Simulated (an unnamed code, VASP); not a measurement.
WS2: VASP beside the unnamed code

```
W S
1.0
     3.29318    0.00000    0.00000
    -1.64659    2.85197    0.00000
     0.00000    0.00000   13.74969
W S
2 4
Direct
  0.00000 0.00000 0.25000
  0.00000 0.00000 0.75000
  0.33333 0.66667 0.13790
  0.66667 0.33333 0.63790
  0.66667 0.33333 0.86210
  0.33333 0.66667 0.36210
```

Alike in both runs: task relaxation of cell and atoms; functional PBE; k mesh 9 × 9 × 2; occupations gaussian, width 0.02 eV; no spin polarisation.

```csv
,VASP,unnamed code
version,VASP 6.6.1,unnamed code
potentials or method,"VASP PAW PBE potentials, release 64 (W_sv, S)","scalar-relativistic, plane waves, PAW"
plane-wave cutoff (eV),600,420
valence electrons in the cell,52,52
```

|  | VASP | unnamed code | unnamed code less VASP |
| --- | --- | --- | --- |
| gap on the k mesh at the Fermi level, each at its own relaxed structure (eV) | 1.62 | 1.63 | +0.010 |
| relaxed volume (Å³/atom) | 21.61 | 21.91 | +0.298 |
| relaxed length of the cell vector where the two differ most in proportion (Å) | 14.730 | 14.937 | +0.2074 |

Spin-orbit coupling is off throughout.

How long it took:

- unnamed code: 56 s of wall time on 1 thread of an AMD EPYC 7R43 (Zen 3), started by `dft run input.yaml --threads 1 --pin off --max-ram 2560MiB --backend cpu --events-out ev --progress --plain --runs-dir out`.

Each run was timed once on a shared host, so it is rough. The unnamed code's time covers its whole relaxation, of 9 steps. The unnamed code was a development build.
